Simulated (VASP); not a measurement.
Runs of VASP 6.6.1 on PmP. The structure is that of space group Pm-3m (No. 221), or close to it. The cells are those of the table. 

```csv
task,cell,k mesh for the DOS,occupations for the DOS,gap on the mesh (eV),pressure (GPa),moment (μB)
density of states,"a = 3.493 Å, 2 atoms",15 × 15 × 15,tetrahedron,-,-,4.09
single point,"a = 3.539 Å, 2 atoms",-,-,none,-3.6,4.10
single point,"a = 3.488 Å, 2 atoms",-,-,none,-1.0,4.09
single point,"a = 3.469 Å, 2 atoms",-,-,none,(a),4.09
```

Alike in all rows: level PBEsol; potentials or basis VASP PAW PBE potentials, release 64 (Pm, P); spin collinear, ferromagnetic start; k mesh 10 × 10 × 10; cutoff (eV) 520; smearing gaussian 0.05 eV.

Q: Fill in the values left out.

A: (a) 0.1.

Caveats: the magnetic or orbital state may not be the lowest; the PAW data sets were made with another functional, which shifts forces and pressure a little; spin-orbit coupling is left out, which moves the levels of the heavy elements; without U or exact exchange the f levels are misplaced, which can close gaps and shift moments and volumes; tetrahedron occupations give inexact forces and stress in metals (some runs).

A k mesh can miss the band edges, and the runs leave out spin-orbit coupling on Pm.

A gap of «none» marks levels without a gap at the run's occupations.

Cost: 4 timed runs behind this (inputs of 2 atoms) needed 56 s to 1.8 min of wall time each, on one MPI rank of Intel Xeon 6975P-C (Granite Rapids). Launch command: `mpirun -np 1 vasp_std > vasp.out`. The hosts were shared with other jobs.
